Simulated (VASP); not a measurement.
# ScIn2Se2 (P-1) in VASP: single point with PBE

Aim: the single point of ScIn2Se2 with PBE.

Everything below comes from runs of VASP 6.6.1. Logs are shortened: lines on timing, memory, paths and dates and some standing lists are left out, and cuts for length are marked.

## Step 1: The cell of the first run

The typed cell holds 5 atoms: a = 3.636 Å, b = 6.294 Å, c = 6.578 Å, α = 108.44°, β = 108.18°, γ = 87.47°.

The cell was generated, and may not be a known phase.

## Step 2: Single point, PBE

Contents of INCAR:

```
SYSTEM = ScIn2Se2
PREC     = Accurate       ! precision mode
ENCUT    = 500            ! plane-wave cutoff, eV
EDIFF    = 1E-6           ! SCF threshold, eV
ISMEAR   = 0              ! smearing method
SIGMA    = 0.2            ! smearing width, eV
LREAL    = .FALSE.        ! projectors in reciprocal space
LASPH    = .TRUE.         ! aspherical terms in the spheres
NELM     = 120            ! most SCF steps
ALGO     = Normal         ! electronic algorithm
ISIF     = 2              ! what is computed and relaxed
LWAVE    = .FALSE.        ! write WAVECAR
LCHARG   = .FALSE.        ! write CHGCAR
GGA      = PE             ! functional
NBANDS   = 32             ! bands
GGA_COMPAT= .FALSE.
```

Contents of KPOINTS:

```
regular mesh
0
G
  4 4 3
  0 0 0
```

Contents of POSCAR:

```
ScIn2Se2
1.0
    3.6337214952      0.1018227007     -0.0583020768
    0.1025521944      6.2931792538      0.0694836841
   -1.8990529264     -2.1157320860      5.9317780939
Sc In Se
1 2 2
Direct
    0.0000000000      0.0000000000      0.0000000000
    0.3997390852      0.3224865334      0.7354233905
    0.6002609148      0.6775134666      0.2645766095
    0.6506391064      0.2197079454      0.2986191915
    0.3493608936      0.7802920546      0.7013808085
```

Potentials or basis: VASP PAW PBE potentials, release 64 (Sc_sv, In_d, Se).

On the command line:

```console
cat potpaw_PBE.64/Sc_sv/POTCAR potpaw_PBE.64/In_d/POTCAR potpaw_PBE.64/Se/POTCAR > POTCAR
mpirun -np 1 vasp_std > vasp.out
```

OUTCAR:

```text
SYSTEM = ScIn2Se2
   PREC = Accurate
   ENCUT = 500
   EDIFF = 1E-6
   ISMEAR = 0
   LREAL = .FALSE.
   LASPH = .TRUE.
   NELM = 120
   ISIF = 2
   GGA = PE

 ion  position               nearest neighbor table
   1  0.000  0.000  0.000-   4 2.65   5 2.65   5 2.66   4 2.66   2 3.37   3 3.37   2 3.65   3 3.65

   2  0.400  0.322  0.735-   5 2.95   4 3.15   4 3.19   5 3.36   3 3.36   1 3.37   1 3.65
   3  0.600  0.678  0.265-   4 2.95   5 3.15   5 3.19   4 3.36   2 3.36   1 3.37   1 3.65
   4  0.651  0.220  0.299-   1 2.65   1 2.66   3 2.95   2 3.15   2 3.19   3 3.36
   5  0.349  0.780  0.701-   1 2.65   1 2.66   2 2.95   3 3.15   3 3.19   2 3.36

  LATTYP: Found a triclinic cell.
 ALAT       =     8.4504557560
 B/A-ratio  =     1.4982825063
 C/A-ratio  =     0.8764589978
 COS(alpha) =     0.0052199312
 COS(beta)  =     0.5557963880
 COS(gamma) =     0.8164538245

  Lattice vectors:

 A1 = (   5.5327744216,   2.2175547867,  -5.9900801707)
 A2 = (   3.6955536584,  -2.0617150818, -11.9330398719)
 A3 = (   3.7362736896,   6.3950019545,   0.0111816073)

Analysis of symmetry for initial positions (statically):
=====================================================================
 Subroutine PRICEL returns:
 Original cell was already a primitive cell.

 Routine SETGRP: Setting up the symmetry group for a
 triclinic supercell.

 Subroutine GETGRP returns: Found  2 space group operations
 (whereof  2 operations were pure point group operations)
 out of a pool of  2 trial point group operations.

The static configuration has the point symmetry S_2 .

Analysis of symmetry for dynamics (positions and initial velocities):
=====================================================================
 Subroutine PRICEL returns:
 Original cell was already a primitive cell.

 Routine SETGRP: Setting up the symmetry group for a
 triclinic supercell.

 Subroutine GETGRP returns: Found  2 space group operations
 (whereof  2 operations were pure point group operations)
 out of a pool of  2 trial point group operations.

The dynamic configuration has the point symmetry S_2 .

 Subroutine INISYM returns: Found  2 space group operations
 (whereof  2 operations are pure point group operations),
 and found     1 'primitive' translations

----------------------------------------------------------------------------------------

                                     Primitive cell

  volume of cell :     135.4206

  direct lattice vectors                    reciprocal lattice vectors
     3.633721495  0.101822701 -0.058302077     0.276743402 -0.005466452  0.086649367
     0.102552194  6.293179254  0.069483684    -0.003549225  0.158348982  0.055343246
    -1.899052926 -2.115732086  5.931778094     0.002761622 -0.001908597  0.168786891

  length of vectors
     3.635615340  6.294398308  6.577895988     0.290042937  0.167779236  0.168820271

  position of ions in fractional coordinates (direct lattice)
     0.000000000  0.000000000  0.000000000
     0.399739085  0.322486533  0.735423391
     0.600260915  0.677513467  0.264576609
     0.650639106  0.219707945  0.298619192
     0.349360894  0.780292055  0.701380808

  ion indices of the primitive-cell ions
   primitive index   ion index
                 1           1
                 2           2
                 3           3
                 4           4
                 5           5

----------------------------------------------------------------------------------------

 KPOINTS: regular mesh

Automatic generation of k-mesh.
 Grid dimensions read from file:
 generate k-points for:    4    4    3

 Generating k-lattice:

  Cartesian coordinates                     Fractional coordinates (reciprocal lattice)
     0.069185850 -0.001366613  0.021662342     0.250000000 -0.000000000  0.000000000
    -0.000887306  0.039587245  0.013835812    -0.000000000  0.250000000  0.000000000
     0.000920541 -0.000636199  0.056262297     0.000000000  0.000000000  0.333333333

  Length of vectors
     0.072510734  0.041944809  0.056273424

  Shift w.r.t. Gamma in fractional coordinates (k-lattice)
     0.000000000  0.000000000  0.000000000

 Subroutine IBZKPT returns following result:
 ===========================================

 Found     26 irreducible k-points:

 Following reciprocal coordinates:
            Coordinates               Weight
  0.000000  0.000000  0.000000      1.000000
  0.250000  0.000000 -0.000000      2.000000
  0.500000  0.000000 -0.000000      1.000000
  0.000000  0.250000  0.000000      2.000000
  0.250000  0.250000 -0.000000      2.000000
  0.500000  0.250000 -0.000000      2.000000
[... 16 lines left out ...]
 -0.000000 -0.250000  0.333333      2.000000
  0.250000 -0.250000  0.333333      2.000000
 [... further k-points ...]
   k-points           NKPTS =     26   k-points in BZ     NKDIM =     26   number of bands    NBANDS=     32
   number of dos      NEDOS =    301   number of ions     NIONS =      5
   total plane-waves  NPLWV =  64512
   dimension x,y,z NGX =    28 NGY =   48 NGZ =   48
   dimension x,y,z NGXF=    56 NGYF=   96 NGZF=   96
   ions per type =               1   2   2
   NGX,Y,Z   is equivalent  to a cutoff of  12.80, 12.68, 12.13 a.u.
   NGXF,Y,Z  is equivalent  to a cutoff of  25.61, 25.36, 24.26 a.u.
 SYSTEM =  ScIn2Se2
   PREC   = accura    normal or accurate (medium, high low for compatibility)
   ISTART =      0    job   : 0-new  1-cont  2-samecut
   ICHARG =      2    charge: 1-file 2-atom 10-const
   ISPIN  =      1    spin polarized calculation?
   LNONCOLLINEAR =      F non collinear calculations
   LSORBIT =      F    spin-orbit coupling
   LASPH  =      T    aspherical Exc in radial PAW
   ENCUT  =  500.0 eV  36.75 Ry    6.06 a.u.   6.63 11.48 11.99*2*pi/ulx,y,z
   NELM   =    120;   NELMIN=  2; NELMDL= -5     # of ELM steps
   EDIFF  = 0.1E-05   stopping-criterion for ELM
   LREAL  =      F    real-space projection
   EDIFFG = 0.1E-04   stopping-criterion for IOM
   NSW    =      0    number of steps for IOM
   IBRION =     -1    ionic relax: 0-MD 1-quasi-New 2-CG
   NFREE  =      0    steps in history (QN), initial steepest desc. (CG)
   ISIF   =      2    stress and relaxation
   ISYM   =      2    0-nonsym 1-usesym 2-fastsym
   POTIM  = 0.5000    time-step for ionic-motion
   TEBEG  =    0.0;   TEEND  =   0.0 temperature during run
   PSTRESS=    0.0 pullay stress
   NELECT =      49.0000    total number of electrons
   NUPDOWN=      -1.0000    fix difference up-down
   EMIN   =  10.00;   EMAX   =-10.00  energy-range for DOS
   EFERMI =   0.00;   METHOD = LEGACY
   ISMEAR =     0;   SIGMA  =   0.20  broadening in eV -4-tet -1-fermi 0-gaus
   EFERMI_NEDOS =   21; number of points for ismear=-14 and -15
   IALGO  =     38    algorithm
   IMIX   =      4    mixing-type and parameters
     AMIX     =   0.40;   BMIX     =  1.00
     AMIX_MAG =   1.60;   BMIX_MAG =  1.00
  volume/ion in A,a.u.               =      27.08       182.77
  Fermi-wavevector in a.u.,A,eV,Ry     =   1.166573  2.204504 18.516072  1.360893
  Thomas-Fermi vector in A             =   2.303085
   LORBIT       =      0    0 simple, 1 ext, 2 COOP (PROOUT), +10 PAW based schemes
   GGA     = PE    functional components
   LHFCALC =     F    Hartree Fock is set to
   AEXX    =    0.0000 exact exchange contribution
   IVDW    =     0    specifies the selected vdW correction
   LEPSILON=     F    determine dielectric tensor
   LRPA    =     F    only Hartree local field effects (RPA)
 non-spin polarized calculation
 Gauss-broadening in eV      SIGMA  =   0.20
  energy-cutoff  :      500.00
  volume of cell :      135.42
 maximum number of plane-waves:      3457
 NGX is ok and might be reduce to    28

 number of electron      49.0000001 magnetization

 Free energy of the ion-electron system (eV)
  ---------------------------------------------------
  ext. energy  EPLUGINS =         0.00000000
  ---------------------------------------------------
  free energy    TOTEN  =       -21.80804485 eV

  energy without entropy =      -21.77135069  energy(sigma->0) =      -21.78969777

 E-fermi :   5.1158     XC(G=0):  -9.4350

 val. band max:        5.1110333021   @ k =   0.0000   0.5000   0.3333
 cond. band min:       5.1664833105   @ k =   0.2500   0.5000   0.3333
 fundamental gap:      0.0554500084
 Fermi energy:         5.1157635096

 k-point     1 :       0.0000    0.0000    0.0000
  band No.  band energies     occupation
      1     -45.4623      2.00000
      2     -24.1937      2.00000
      3     -24.0460      2.00000
      4     -24.0154      2.00000
      5      -9.8480      2.00000
      6      -9.8239      2.00000
[... 24 lines left out ...]
     31       8.5989      0.00000
     32       9.3599      0.00000

 k-point     2 :       0.2500    0.0000   -0.0000
  band No.  band energies     occupation
      1     -45.4594      2.00000
      2     -24.1901      2.00000
      3     -24.0651      2.00000
      4     -24.0328      2.00000
      5      -9.8281      2.00000
      6      -9.8004      2.00000
[... 24 lines left out ...]
     31       7.8726      0.00000
     32       8.7695      0.00000

 k-point     3 :       0.5000    0.0000   -0.0000
  band No.  band energies     occupation
      1     -45.4566      2.00000
      2     -24.1865      2.00000
      3     -24.1097      2.00000
      4     -24.0241      2.00000
      5      -9.8157      2.00000
      6      -9.8044      2.00000
[... 24 lines left out ...]
     31       7.4747      0.00000
     32       8.3799      0.00000

 k-point     4 :       0.0000    0.2500    0.0000
  band No.  band energies     occupation
      1     -45.4623      2.00000
      2     -24.1937      2.00000
      3     -24.0460      2.00000
      4     -24.0153      2.00000
      5      -9.8301      2.00000
      6      -9.8183      2.00000
[... 654 lines left out ...]
     31       7.4648      0.00000
     32       7.5973      0.00000

 k-point    23 :      -0.0000   -0.2500    0.3333
  band No.  band energies     occupation
      1     -45.4623      2.00000
      2     -24.1938      2.00000
      3     -24.0461      2.00000
      4     -24.0154      2.00000
      5      -9.8367      2.00000
      6      -9.8045      2.00000
[... 24 lines left out ...]
     31       7.8210      0.00000
     32       8.6926      0.00000

 k-point    24 :       0.2500   -0.2500    0.3333
  band No.  band energies     occupation
      1     -45.4594      2.00000
      2     -24.1901      2.00000
      3     -24.0651      2.00000
      4     -24.0329      2.00000
      5      -9.8247      2.00000
      6      -9.7642      2.00000
[... 24 lines left out ...]
     31       7.8545      0.00000
     32       8.0109      0.00000

 [... further k-points ...]

------------------------ aborting loop because EDIFF is reached ----------------------------------------

  FORCE on cell =-STRESS in cart. coord.  units (eV):
  Direction    XX          YY          ZZ          XY          YZ          ZX
  --------------------------------------------------------------------------------------
  -------------------------------------------------------------------------------------
  Total        0.2089114      0.5781563      0.1094508      0.0547960      0.1807776     -0.1262378
  in kB        2.4716561      6.8402369      1.2949258      0.6482984      2.1388013     -1.4935349
  external PRESSURE =       3.5356063 kB  Pullay stress =       0.0000000 kB

 VOLUME and BASIS-vectors are now :
 -----------------------------------------------------------------------------
  energy-cutoff  :      500.00
  volume of cell :      135.42
      direct lattice vectors                 reciprocal lattice vectors
     3.633721495  0.101822701 -0.058302077     0.276743402 -0.005466452  0.086649367
     0.102552194  6.293179254  0.069483684    -0.003549225  0.158348982  0.055343246
    -1.899052926 -2.115732086  5.931778094     0.002761622 -0.001908597  0.168786891

 POSITION                                       TOTAL-FORCE (eV/Angst)
 -----------------------------------------------------------------------------------
      0.00000      0.00000      0.00000         0.000000     -0.000000      0.000000
      0.08900      0.51421      4.36147         0.004543     -0.007193      0.006798
      1.74822      3.76506      1.58149        -0.004543      0.007193     -0.006798
      1.81968      0.81711      1.74868         0.007834      0.026599      0.037632
      0.01754      3.46216      4.19428        -0.007834     -0.026599     -0.037632
 -----------------------------------------------------------------------------------
    total drift:                               -0.000000     -0.000000      0.000000

  FREE ENERGIE OF THE ION-ELECTRON SYSTEM (eV)
  ---------------------------------------------------
  free  energy   TOTEN  =       -21.8080448459 eV

  energy  without entropy=      -21.7713506950  energy(sigma->0) =      -21.78969777
```

Run time: 4 min. Hardware: 1 thread of Intel Xeon (Emerald Rapids), shared host; peak memory 0.31 GiB.

What came out:

* Free energy: -21.8080 eV
* Pressure: 0.4 GPa
* Largest force: 0.047 eV/Å
* Band gap on the k mesh: zero (an odd number of electrons rules out a gap without spin polarisation)

Forces in eV/Å, atoms in the order of the input:
```
Sc   0.000  0.000  0.000
In   0.005 -0.007  0.007
In  -0.005  0.007 -0.007
Se   0.008  0.027  0.038
Se  -0.008 -0.027 -0.038
```

Caveat: the k points lie up to 0.46 Å⁻¹ apart, too coarse for converged energies and pressures of a metal; spin-orbit coupling is left out, which moves the levels of the heavy elements.

The gap in the log of VASP goes by the Fermi energy; the results here count the filled bands.